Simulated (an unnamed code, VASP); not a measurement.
# B9H2N9 in VASP and in the unnamed code

```
B N H
1.0
     7.53000    0.00000    0.00000
    -3.76500    6.52117    0.00000
     0.00000    0.00000   12.00000
B N H
9 9 2
Direct
  0.00585 0.01281 0.07268
  0.00582 0.34612 0.07285
  0.00585 0.67945 0.07283
  0.33920 0.01287 0.07287
  0.33908 0.34602 0.07306
  0.33914 0.67944 0.07284
  0.67249 0.01282 0.07269
  0.67247 0.34604 0.07304
  0.67255 0.67956 0.07288
  0.22806 0.12391 0.07272
  0.22807 0.45721 0.07294
  0.22806 0.79058 0.07286
  0.56139 0.12392 0.07272
  0.56138 0.45725 0.07323
  0.56138 0.79057 0.07273
  0.89471 0.12390 0.07270
  0.89468 0.45721 0.07291
  0.89471 0.79056 0.07273
  0.49060 0.31684 0.28560
  0.43282 0.21061 0.31312
```

Alike in both runs: functional LDA; k mesh 2 × 2 × 1; occupations gaussian, width 0.02 eV; no spin polarisation.

The unnamed code relaxed the structure, and its values are those at the end. VASP's run is a single point on that final structure, the one shown.

|  | VASP | unnamed code |
| --- | --- | --- |
| version | VASP 6.6.1 | unnamed code |
| potentials or method | VASP PAW LDA potentials, release 64 (B, N, H), cutoff 520 eV | scalar-relativistic, plane waves, PAW |
| valence electrons in the cell | 74 | 74 |

The unnamed code gave:

| Quantity | Value |
| --- | --- |
| gap on the k mesh at the Fermi level (eV) | 4.53 |
| rms of the force components (eV/Å) | 0.005 |

Question: What did VASP give for the same quantities?

Answer: gap on the k mesh at the Fermi level (eV): 4.52; rms of the force components (eV/Å): 0.005.

LDA's correlation is that of Perdew and Zunger in VASP and of Perdew and Wang (1992) in the unnamed code. The unnamed code's warnings: xc potential rough in thin density.

The k mesh is coarse, so the values compare programs but aren't converged.

How long it took:

|  | VASP | unnamed code |
| --- | --- | --- |
| wall time | not given | 82 s |
| run on | 1 core | 1 thread |
| processor | Intel Xeon Platinum 8559C (Emerald Rapids) | Arm Neoverse V1 |
| launch command | `mpirun -np 1 vasp_std > vasp.out` | `dft run input.yaml --threads 1 --pin off --max-ram 3072MiB --backend cpu --events-out ev --progress --plain --runs-dir out` |

Each run was timed once on a shared host, so it is rough. The unnamed code's time covers its whole relaxation, of 12 steps. The unnamed code was a development build. These times show the scale of the cost.
